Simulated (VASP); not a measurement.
Input of a VASP 6.6.1 run:

Contents of INCAR:

```
ALGO = Normal
EDIFF = 1E-7
EDIFFG = -0.04
ENCUT = 500
GGA = PE
GGA_COMPAT = False
IBRION = 2
ISIF = 3
ISMEAR = 0
LASPH = True
LCHARG = False
LREAL = False
LWAVE = False
NELM = 120
NELMIN = 4
NSW = 90
PREC = Accurate
SIGMA = 0.1
```

File KPOINTS:

```
k-points
0
Gamma
  6 6 4
```

Contents of POSCAR:

```
TiB
1.0
    2.5242076400      0.0000000000      0.0000000000
   -1.2621038200      2.1860279400      0.0000000000
    0.0000000000      0.0000000000      4.0181309000
Ti B
1 1
Direct
    0.0000000000      0.0000000000      0.5000000000
    0.0000000000      0.0000000000      0.0000000000
```

Potentials or basis: VASP PAW PBE potentials, release 64 (Ti_sv, B).

Command:

```console
$ cat potpaw_PBE.64/Ti_sv/POTCAR potpaw_PBE.64/B/POTCAR > POTCAR
$ mpirun -np 1 vasp_std > vasp.out
```

(1) Estimate the space group after relaxing (to 0.1 Å).

(2) Predict the relaxed cell.

(3) Estimate the relaxed volume.

Answers

(1) P6/mmm (No. 191).

(2) a = 2.654 Å, b = 2.654 Å, c = 4.491 Å, α = 90.00°, β = 90.00°, γ = 120.00°.

(3) 13.70 Å³/atom.

Caveat: the k points lie up to 0.46 Å⁻¹ apart in the final cell, too coarse for converged energies and pressures of a metal; the volume moved by over 15 % at a fixed basis, so the end points are rough; an odd number of electrons without spin polarisation forces a metal; a magnetic or distorted state may lie lower.

Cost: the PBE cell relaxation behind this (2 atoms in its input) took 53 s on one MPI rank of Intel Xeon 8481C. The host was shared with other jobs.
